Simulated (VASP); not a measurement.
# NiO (Fm-3m) in VASP: further runs

NiO is run at these levels: r2SCAN; tasks: single point.

Program: VASP 6.6.1. These are calculated values, not measurements. Logs are shortened: lines on timing, memory, paths and dates and some standing lists are left out, and cuts for length are marked.

## Step 1: The cell of the first run

The structure is cubic, space group Fm-3m (No. 225). Conventional cell: a = 4.170 Å, b = 4.170 Å, c = 4.170 Å, α = 90.00°, β = 90.00°, γ = 90.00°. Ni (site symmetry m-3m) has 6 O at 2.08 Å within 2.8 Å. O (site symmetry m-3m) has 6 Ni at 2.08 Å within 2.8 Å.

## Step 2: Single point, r2SCAN

Contents of POSCAR:

```
NiO
1.0
    0.0000000000      2.0850000000      2.0850000000
    2.0850000000      0.0000000000      2.0850000000
    2.0850000000      2.0850000000      0.0000000000
Ni O
1 1
Direct
    0.0000000000      0.0000000000      0.0000000000
    0.5000000000      0.5000000000      0.5000000000
```

Contents of INCAR.step1:

```
PREC = Accurate
ENCUT = 660
ISMEAR = -1
SIGMA = 0.1
LREAL = F
LASPH = T
NELM = 120
NBANDS = 15
GGA = PE
ALGO = Normal
EDIFF = 1E-5
LWAVE = T
LCHARG = F
GGA_COMPAT = F
```

Contents of INCAR.step2:

```
PREC = Accurate
ENCUT = 660
EDIFF = 1E-6
ISMEAR = -1
SIGMA = 0.1
LREAL = F
LASPH = T
NELM = 120
ALGO = Normal
ISIF = 2
LWAVE = F
LCHARG = F
METAGGA = R2SCAN
LMIXTAU = T
NBANDS = 15
ISTART = 1
GGA_COMPAT = F
```

Contents of KPOINTS:

```
Automatic mesh
0
Gamma
  4 4 4
```

Potentials or basis: VASP PAW PBE potentials, release 64 (Ni, O).

Run with:

```console
$ cat potpaw_PBE.64/Ni/POTCAR potpaw_PBE.64/O/POTCAR > POTCAR
$ cp INCAR.step1 INCAR
$ mpirun -np 1 vasp_std > vasp.out
$ cp INCAR.step2 INCAR
$ mpirun -np 1 vasp_std > vasp.out
```

OUTCAR:

```text
PREC = Accurate
   ENCUT = 660
   EDIFF = 1E-6
   ISMEAR = -1
   LREAL = F
   LASPH = T
   NELM = 120
   ISIF = 2
   METAGGA = R2SCAN
   ISTART = 1

 ion  position               nearest neighbor table
   1  0.000  0.000  0.000-   2 2.08   2 2.08   2 2.08   2 2.08   2 2.08   2 2.08
   2  0.500  0.500  0.500-   1 2.08   1 2.08   1 2.08   1 2.08   1 2.08   1 2.08

  LATTYP: Found a face centered cubic cell.
 ALAT       =     4.1700000000

  Lattice vectors:

 A1 = (   0.0000000000,   2.0850000000,   2.0850000000)
 A2 = (   2.0850000000,   0.0000000000,   2.0850000000)
 A3 = (   2.0850000000,   2.0850000000,   0.0000000000)

Analysis of symmetry for initial positions (statically):
=====================================================================
 Subroutine PRICEL returns:
 Original cell was already a primitive cell.

 Routine SETGRP: Setting up the symmetry group for a
 face centered cubic supercell.

 Subroutine GETGRP returns: Found 48 space group operations
 (whereof 48 operations were pure point group operations)
 out of a pool of 48 trial point group operations.

The static configuration has the point symmetry O_h .

Analysis of symmetry for dynamics (positions and initial velocities):
=====================================================================
 Subroutine PRICEL returns:
 Original cell was already a primitive cell.

 Routine SETGRP: Setting up the symmetry group for a
 face centered cubic supercell.

 Subroutine GETGRP returns: Found 48 space group operations
 (whereof 48 operations were pure point group operations)
 out of a pool of 48 trial point group operations.

The dynamic configuration has the point symmetry O_h .

 Subroutine INISYM returns: Found 48 space group operations
 (whereof 48 operations are pure point group operations),
 and found     1 'primitive' translations

----------------------------------------------------------------------------------------

                                     Primitive cell

  volume of cell :      18.1279

  direct lattice vectors                    reciprocal lattice vectors
     0.000000000  2.085000000  2.085000000    -0.239808153  0.239808153  0.239808153
     2.085000000  0.000000000  2.085000000     0.239808153 -0.239808153  0.239808153
     2.085000000  2.085000000  0.000000000     0.239808153  0.239808153 -0.239808153

  length of vectors
     2.948635278  2.948635278  2.948635278     0.415359906  0.415359906  0.415359906

  position of ions in fractional coordinates (direct lattice)
     0.000000000  0.000000000  0.000000000
     0.500000000  0.500000000  0.500000000

  ion indices of the primitive-cell ions
   primitive index   ion index
                 1           1
                 2           2

----------------------------------------------------------------------------------------

 KPOINTS: Automatic mesh

Automatic generation of k-mesh.
 Grid dimensions read from file:
 generate k-points for:    4    4    4

 Generating k-lattice:

  Cartesian coordinates                     Fractional coordinates (reciprocal lattice)
    -0.059952038  0.059952038  0.059952038     0.250000000  0.000000000  0.000000000
     0.059952038 -0.059952038  0.059952038     0.000000000  0.250000000  0.000000000
     0.059952038  0.059952038 -0.059952038     0.000000000  0.000000000  0.250000000

  Length of vectors
     0.103839976  0.103839976  0.103839976

  Shift w.r.t. Gamma in fractional coordinates (k-lattice)
     0.000000000  0.000000000  0.000000000

 Subroutine IBZKPT returns following result:
 ===========================================

 Found      8 irreducible k-points:

 Following reciprocal coordinates:
            Coordinates               Weight
  0.000000  0.000000  0.000000      1.000000
  0.250000  0.000000  0.000000      8.000000
  0.500000  0.000000  0.000000      4.000000
  0.250000  0.250000  0.000000      6.000000
  0.500000  0.250000  0.000000     24.000000
 -0.250000  0.250000  0.000000     12.000000
  0.500000  0.500000  0.000000      3.000000
 -0.250000  0.500000  0.250000      6.000000
   k-points           NKPTS =      8   k-points in BZ     NKDIM =      8   number of bands    NBANDS=     15
   number of dos      NEDOS =    301   number of ions     NIONS =      2
   total plane-waves  NPLWV =  21952
   dimension x,y,z NGX =    28 NGY =   28 NGZ =   28
   dimension x,y,z NGXF=    56 NGYF=   56 NGZF=   56
   ions per type =               1   1
   NGX,Y,Z   is equivalent  to a cutoff of  15.79, 15.79, 15.79 a.u.
   NGXF,Y,Z  is equivalent  to a cutoff of  31.57, 31.57, 31.57 a.u.
 SYSTEM =  unknown system
   PREC   = accura    normal or accurate (medium, high low for compatibility)
   ISTART =      1    job   : 0-new  1-cont  2-samecut
   ICHARG =      0    charge: 1-file 2-atom 10-const
   ISPIN  =      1    spin polarized calculation?
   LNONCOLLINEAR =      F non collinear calculations
   LSORBIT =      F    spin-orbit coupling
   LASPH  =      T    aspherical Exc in radial PAW
   ENCUT  =  660.0 eV  48.51 Ry    6.96 a.u.   6.18  6.18  6.18*2*pi/ulx,y,z
   NELM   =    120;   NELMIN=  2; NELMDL=  0     # of ELM steps
   EDIFF  = 0.1E-05   stopping-criterion for ELM
   LREAL  =      F    real-space projection
   EDIFFG = 0.1E-04   stopping-criterion for IOM
   NSW    =      0    number of steps for IOM
   IBRION =     -1    ionic relax: 0-MD 1-quasi-New 2-CG
   NFREE  =      0    steps in history (QN), initial steepest desc. (CG)
   ISIF   =      2    stress and relaxation
   ISYM   =      2    0-nonsym 1-usesym 2-fastsym
   POTIM  = 0.5000    time-step for ionic-motion
   TEBEG  =    0.0;   TEEND  =   0.0 temperature during run
   PSTRESS=    0.0 pullay stress
   NELECT =      16.0000    total number of electrons
   NUPDOWN=      -1.0000    fix difference up-down
   EMIN   =  10.00;   EMAX   =-10.00  energy-range for DOS
   EFERMI =   0.00;   METHOD = LEGACY
   ISMEAR =    -1;   SIGMA  =   0.10  broadening in eV -4-tet -1-fermi 0-gaus
   EFERMI_NEDOS =   21; number of points for ismear=-14 and -15
   IALGO  =     38    algorithm
   IMIX   =      4    mixing-type and parameters
     AMIX     =   0.40;   BMIX     =  1.00
     AMIX_MAG =   1.60;   BMIX_MAG =  1.00
  volume/ion in A,a.u.               =       9.06        61.17
  Fermi-wavevector in a.u.,A,eV,Ry     =   1.570358  2.967547 33.552312  2.466025
  Thomas-Fermi vector in A             =   2.672104
   LORBIT       =      0    0 simple, 1 ext, 2 COOP (PROOUT), +10 PAW based schemes
   METAGGA = R2SCAN    functional components
   LHFCALC =     F    Hartree Fock is set to
   AEXX    =    0.0000 exact exchange contribution
   IVDW    =     0    specifies the selected vdW correction
   LEPSILON=     F    determine dielectric tensor
   LRPA    =     F    only Hartree local field effects (RPA)
 non-spin polarized calculation
  energy-cutoff  :      660.00
  volume of cell :       18.13
 maximum number of plane-waves:       725
 NGX is ok and might be reduce to    28
   NGX = 13   NGY = 13   NGZ = 13

 number of electron      15.9999996 magnetization

 Free energy of the ion-electron system (eV)
  ---------------------------------------------------
  ext. energy  EPLUGINS =         0.00000000
  ---------------------------------------------------
  free energy    TOTEN  =       -19.14419480 eV

  energy without entropy =      -18.99820552  energy(sigma->0) =      -19.07120016

 E-fermi :   7.9393     XC(G=0): -13.4449

 val. band max:        7.6000550823   @ k =   0.2500   0.2500   0.0000
 cond. band min:       7.9552517760   @ k =  -0.2500   0.5000   0.2500
 fundamental gap:      0.3551966938
 Fermi energy:         7.9393006897

 k-point     1 :       0.0000    0.0000    0.0000
  band No.  band energies     occupation
      1     -13.8249      2.00000
      2       4.4765      2.00000
      3       4.4765      2.00000
      4       4.4765      2.00000
      5       5.5905      2.00000
      6       5.5905      2.00000
      7       5.5906      2.00000
      8       6.3192      2.00000
      9       6.3193      2.00000
     10       9.9288      0.00000
     11      26.4577      0.00000
     12      27.5575      0.00000
     13      27.5575      0.00000
     14      27.5575      0.00000
     15      31.5168      0.00000

 k-point     2 :       0.2500    0.0000    0.0000
  band No.  band energies     occupation
      1     -13.2204      2.00000
      2       1.4196      2.00000
      3       2.9536      2.00000
      4       2.9536      2.00000
      5       6.0212      2.00000
      6       6.0212      2.00000
      7       6.2368      2.00000
      8       8.0411      0.53085
      9       8.0412      0.53056
     10      12.6612      0.00000
     11      20.8049      0.00000
     12      25.1117      0.00000
     13      25.1117      0.00000
     14      29.3160      0.00000
     15      31.1097      0.00000

 k-point     3 :       0.5000    0.0000    0.0000
  band No.  band energies     occupation
      1     -12.5100      2.00000
      2      -0.6431      2.00000
      3       2.1286      2.00000
      4       2.1286      2.00000
      5       6.4143      2.00000
      6       6.4143      2.00000
      7       6.8008      1.99998
      8       9.1761      0.00001
      9       9.1762      0.00001
     10      14.0388      0.00000
     11      18.6837      0.00000
     12      22.7623      0.00000
     13      22.7623      0.00000
     14      30.2274      0.00000
     15      34.8757      0.00000
[... 55 lines left out ...]
 k-point     7 :       0.5000    0.5000    0.0000
  band No.  band energies     occupation
      1     -12.4478      2.00000
      2       0.5877      2.00000
      3       3.1727      2.00000
      4       3.1727      2.00000
      5       4.6793      2.00000
      6       6.6371      2.00000
      7       6.6371      2.00000
      8       6.7112      1.99999
      9       7.2455      1.99806
     10      14.8190      0.00000
     11      19.2212      0.00000
     12      20.7309      0.00000
     13      25.5895      0.00000
     14      25.5895      0.00000
     15      37.7471      0.00000

 k-point     8 :      -0.2500    0.5000    0.2500
  band No.  band energies     occupation
      1     -12.3457      2.00000
      2       1.3966      2.00000
      3       1.3966      2.00000
      4       1.8320      2.00000
      5       6.2905      2.00000
      6       6.2905      2.00000
      7       6.6378      2.00000
      8       7.1146      1.99948
      9       7.9553      0.92041
     10      17.2034      0.00000
     11      19.2712      0.00000
     12      19.2712      0.00000
     13      22.2273      0.00000
     14      31.0317      0.00000
     15      31.0317      0.00000

------------------------ aborting loop because EDIFF is reached ----------------------------------------

  FORCE on cell =-STRESS in cart. coord.  units (eV):
  Direction    XX          YY          ZZ          XY          YZ          ZX
  --------------------------------------------------------------------------------------
  -------------------------------------------------------------------------------------
  Total       -0.6742342     -0.6742342     -0.6742342     -0.0000000      0.0000000     -0.0000000
  in kB      -59.5899750    -59.5899750    -59.5899750     -0.0000000      0.0000000     -0.0000000
  external PRESSURE =     -59.5899750 kB  Pullay stress =       0.0000000 kB

 VOLUME and BASIS-vectors are now :
 -----------------------------------------------------------------------------
  energy-cutoff  :      660.00
  volume of cell :       18.13
      direct lattice vectors                 reciprocal lattice vectors
     0.000000000  2.085000000  2.085000000    -0.239808153  0.239808153  0.239808153
     2.085000000  0.000000000  2.085000000     0.239808153 -0.239808153  0.239808153
     2.085000000  2.085000000  0.000000000     0.239808153  0.239808153 -0.239808153

 POSITION                                       TOTAL-FORCE (eV/Angst)
 -----------------------------------------------------------------------------------
      0.00000      0.00000      0.00000        -0.000000      0.000000      0.000000
      2.08500      2.08500      2.08500         0.000000     -0.000000     -0.000000
 -----------------------------------------------------------------------------------
    total drift:                                0.000000      0.000000      0.000000

  FREE ENERGIE OF THE ION-ELECTRON SYSTEM (eV)
  ---------------------------------------------------
  free  energy   TOTEN  =       -19.1441947993 eV

  energy  without entropy=      -18.9982055172  energy(sigma->0) =      -19.07120016
```

It took 30 s on 1 thread of Intel Xeon Platinum 8259CL at 2.50GHz (Skylake/Cascade Lake), shared host; peak memory 0.16 GiB.

What came out:

* Free energy: -19.1442 eV
* Pressure: -6.0 GPa
* Band gap on the k mesh: zero (band 8 reaches 9.18 eV, above the bottom of band 9 at 6.32 eV)

Caveat: the k points lie up to 0.65 Å⁻¹ apart; the PAW data sets were made with another functional, which shifts forces and pressure a little; the run has no spin polarisation; semilocal functionals often make such compounds metallic where correlation or magnetic order opens a gap, which also shifts bond lengths. Spin polarisation is off, so any magnetic state and its effect on volume and gap are missing.

(Part 1 of 2 ends here.)
